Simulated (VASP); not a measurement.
Write the native input for VASP 6.6.1 that does the following.

```
Task                    : single point
Functional              : LDA
Potentials or basis     : VASP PAW LDA potentials, release 64 (Ge_d)
Cutoff                  : 520 eV
k mesh                  : 8 × 6 × 1
Occupations             : fermi-dirac, width 0.02 eV
Spin                    : no spin polarisation
Dipole correction       : yes
k mesh for the DOS      : 12 × 9 × 1
Occupations for the DOS : tetrahedron
Further INCAR settings  : ALGO = Normal; EDIFF = 1e-06
```

The system is Ge, a slab with vacuum.

```
CELL_PARAMETERS angstrom
3.97514 0.00000 0.00000
0.00000 5.62170 0.00000
0.00000 0.00000 19.97510
ATOMIC_POSITIONS crystal
Ge 0.75000 0.12500 0.40050
Ge 0.25000 0.87500 0.40050
Ge 0.25000 0.62500 0.50000
Ge 0.75000 0.37500 0.50000
Ge 0.75000 0.12500 0.59950
Ge 0.25000 0.87500 0.59950
```

These files were run (other wordings do the same):

POSCAR

```
Ge
1.0
    3.9751430018      0.0000000000      0.0000000000
    0.0000000000      5.6217011455      0.0000000000
    0.0000000000      0.0000000000     19.9751000000
Ge
6
Direct
    0.7500000000      0.1250000000      0.4004975444
    0.2500000000      0.8750000000      0.4004975444
    0.2500000000      0.6250000000      0.5000000000
    0.7500000000      0.3750000000      0.5000000000
    0.7500000000      0.1250000000      0.5995024556
    0.2500000000      0.8750000000      0.5995024556
```

INCAR.step1

```
  PREC = Accurate
  ENCUT = 520
  EDIFF = 1E-6
  ISMEAR = -1
  SIGMA = 0.02
  LREAL = False
  LASPH = True
  NELM = 100
  ALGO = Normal
  ISIF = 2
  LWAVE = False
  LCHARG = True
  LDIPOL = True
  IDIPOL = 3
  DIPOL = 0.5 0.5 0.500
  GGA = CA
  NBANDS = 51
```

KPOINTS.step1

```
regular mesh
0
Gamma
  8 6 1
```

INCAR.step2

```
  PREC = Accurate
  ENCUT = 520
  EDIFF = 1E-6
  ISMEAR = -5
  SIGMA = 0.02
  LREAL = False
  LASPH = True
  NELM = 100
  ALGO = Normal
  ISIF = 2
  LWAVE = False
  LCHARG = False
  LDIPOL = True
  IDIPOL = 3
  DIPOL = 0.5 0.5 0.500
  GGA = CA
  LORBIT = 11
  NEDOS = 2001
  ICHARG = 11
```

KPOINTS.step2

```
regular mesh
0
Gamma
  12 9 1
```

Potentials or basis: VASP PAW LDA potentials, release 64 (Ge_d).

Launch:

```sh
$ cat potpaw_LDA.64/Ge_d/POTCAR > POTCAR
$ cp INCAR.step1 INCAR
$ cp KPOINTS.step1 KPOINTS
$ mpirun -np 1 vasp_std > vasp.out
$ cp INCAR.step2 INCAR
$ cp KPOINTS.step2 KPOINTS
$ mpirun -np 1 vasp_std > vasp.out
```

It gave:

| Property | Result |
| --- | --- |
| Valence electrons inside the program's atomic spheres | Ge 12.33, 12.42 (each value once) |

Wall time 22 min on 1 thread of Oxide Virtual Turin-like Processor (shared host), peak memory 0.61 GiB.
